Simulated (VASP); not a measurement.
Wanted: the native input for a VASP 6.6.1 run.

```yaml
Task: single point
Functional: PBE
Potentials_or_basis: VASP PAW PBE potentials, release 64 (Ni)
Cutoff: 520 eV
k_mesh: 15 × 15 × 15
Occupations: gaussian, width 0.03 eV
Spin: no spin polarisation
Dipole_correction: no
Further_INCAR_settings: ALGO = Normal; EDIFF = 1e-06; NBANDS = 11
```

The structure of Ni lies in POSCAR:

```
Ni
1.0
    0.0000000000      1.7572466680      1.7572466680
    1.7572466680      0.0000000000      1.7572466680
    1.7572466680      1.7572466680      0.0000000000
Ni
1
Direct
    0.0000000000      0.0000000000      0.0000000000
```

These files were run (other wordings do the same):

INCAR

```
  PREC = Accurate
  ENCUT = 520
  EDIFF = 1E-6
  ISMEAR = 0
  SIGMA = 0.03
  LREAL = False
  LASPH = True
  NELM = 100
  ALGO = Normal
  ISIF = 2
  LWAVE = False
  LCHARG = False
  GGA = PE
  NBANDS = 11
```

KPOINTS

```
regular mesh
0
Gamma
  15 15 15
```

Potentials or basis: VASP PAW PBE potentials, release 64 (Ni).

Command:

```sh
$ cat potpaw_PBE.64/Ni/POTCAR > POTCAR
$ mpirun -np 1 vasp_std > vasp.out
```

Results of the run:

```json
{"Pressure": "-0.8 GPa", "Band gap on the k mesh": "zero (band 5 reaches 9.37 eV, above the bottom of band 6 at 8.43 eV)"}
```

Caveat: the run has no spin polarisation.

Run time: 27 s on 1 thread of AMD EPYC 7R13 (shared host), peak memory 0.1 GiB.
